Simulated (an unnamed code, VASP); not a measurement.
One calculation of Zn3H, two programs

```
CELL_PARAMETERS angstrom
0.00000 2.99658 2.99658
2.99658 0.00000 2.99658
2.99658 2.99658 0.00000
ATOMIC_POSITIONS crystal
Zn 0.50000 0.50000 0.50000
Zn 0.25000 0.25000 0.25000
Zn 0.75000 0.75000 0.75000
H 0.00000 0.00000 0.00000
```

Change from the starting cell: species swapped into the AlFe3 type (Fm-3m, No. 225).

Alike in both runs: functional PBE; k mesh 14 × 14 × 14; occupations gaussian, width 0.1 eV; no spin polarisation.

The unnamed code relaxed the structure, and its values are those at the end. VASP's run is a single point on that final structure, the one shown.

|  | VASP | unnamed code |
| --- | --- | --- |
| version | VASP 6.6.1 | unnamed code |
| potentials or method | VASP PAW PBE potentials, release 64 (Zn, H) | scalar-relativistic, plane waves, PAW |
| plane-wave cutoff (eV) | 520 | 420 |
| valence electrons in the cell | 37 | 37 |

```tsv
	VASP	unnamed code	unnamed code less VASP
gap on the k mesh at the Fermi level (eV)	none	none	-
pressure (GPa)	0.2	0.0	-0.20
```

A gap of «none» marks a metal or a gap that the smearing closes.

Run times:

|  | unnamed code | VASP |
| --- | --- | --- |
| wall time | 28 s | not given |
| run on | 1 thread | 1 core |
| processor | Intel Xeon Platinum 8375C (Ice Lake) | Intel Xeon 8259CL |
| launch command | `dft run input.yaml --threads 1 --pin off --max-ram 2048MiB --backend cpu --events-out ev --progress --plain --runs-dir out` | `mpirun -np 1 vasp_std > vasp.out` |

Each time is that of a single run on a shared host, so it is rough. The unnamed code's time covers its whole relaxation, of 4 steps. The unnamed code was a development build. These times show the scale of the cost.
